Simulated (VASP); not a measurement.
A run of VASP 6.6.1:

POSCAR

```
CeTi
1.0
    3.6287140000      0.0000000000      0.0000000000
    0.0000000000      3.6287140000      0.0000000000
    0.0000000000      0.0000000000      3.6287140000
Ce Ti
1 1
Direct
    0.0000000000      0.0000000000      0.0000000000
    0.5000000000      0.5000000000      0.5000000000
```

INCAR.step1

```
SYSTEM = CeTi
ALGO = Normal
EDIFF = 1E-6
ENCUT = 400
GGA = PE
GGA_COMPAT = .False.
ISIF = 2
ISMEAR = -1
LASPH = .True.
LCHARG = .True.
LMAXMIX = 6
LORBIT = 11
LREAL = .False.
LWAVE = .False.
NBANDS = 19
NEDOS = 2001
NELM = 200
PREC = Accurate
SIGMA = 0.1
```

The input KPOINTS.step1:

```
k-points
0
Gamma
  7 7 7
  0 0 0
```

The input INCAR.step2:

```
SYSTEM = CeTi
ALGO = Normal
EDIFF = 1E-6
ENCUT = 400
GGA = PE
GGA_COMPAT = .False.
ICHARG = 11
ISIF = 2
ISMEAR = -5
LASPH = .True.
LCHARG = .False.
LMAXMIX = 6
LORBIT = 11
LREAL = .False.
LWAVE = .False.
NEDOS = 2001
NELM = 200
PREC = Accurate
SIGMA = 0.1
```

The input KPOINTS.step2:

```
k-points
0
Gamma
  11 11 11
  0 0 0
```

Potentials or basis: VASP PAW PBE potentials, release 64 (Ce, Ti_sv).

The run is started by

```sh
$ cat potpaw_PBE.64/Ce/POTCAR potpaw_PBE.64/Ti_sv/POTCAR > POTCAR
$ cp INCAR.step1 INCAR
$ cp KPOINTS.step1 KPOINTS
$ mpirun -np 1 vasp_std > vasp.out
$ cp INCAR.step2 INCAR
$ cp KPOINTS.step2 KPOINTS
$ mpirun -np 1 vasp_std > vasp.out
```

Hardware: 1 thread of Intel Xeon 8481C, on a shared host.

**Question.** How long does it take, and how much memory?

**Answer.** It took 26 s on 1 thread of Intel Xeon 8481C, on a shared host, peak memory 0.17 GiB. Counts: k points 56.
